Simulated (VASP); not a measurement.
Input of a VASP 6.6.1 run:

File INCAR:

```
  PREC = Accurate
  ENCUT = 500
  EDIFF = 1E-6
  ISMEAR = -1
  SIGMA = 0.05
  LREAL = F
  LASPH = T
  NELM = 120
  ALGO = Normal
  ISIF = 2
  LWAVE = F
  LCHARG = F
  GGA = PS
  NBANDS = 21
  GGA_COMPAT = F
```

Contents of KPOINTS:

```
Automatic mesh
0
Gamma
  12 12 7
```

Contents of POSCAR:

```
W
1.0
    2.8445100090      0.0000000000      0.0000000000
   -1.4222550045      2.4634179291      0.0000000000
    0.0000000000      0.0000000000      4.6081062146
W
2
Direct
    0.3333333333      0.6666666667      0.2500000000
    0.6666666667      0.3333333333      0.7500000000
```

Potentials or basis: VASP PAW PBE potentials, release 64 (W_sv).

Command:

```sh
$ cat potpaw_PBE.64/W_sv/POTCAR > POTCAR
$ mpirun -np 1 vasp_std > vasp.out
```

(1) What does it give for the band gap on the k mesh?

(2) What does it give for the pressure?

Results:

(1) zero (bands 14 and 15 overlap by 1.37 eV).

(2) -3.0 GPa.

Caveat: the stress differs along the axes, from -8 to 6 GPa; the PAW data sets were made with another functional, which shifts forces and pressure a little; spin-orbit coupling is left out, which moves the levels of the heavy elements.

Run time: the PBEsol single point behind this (2 atoms in its input) took 22 s (wall time) on one MPI rank of Intel Xeon (Emerald Rapids). The host was shared, so the time is rough.
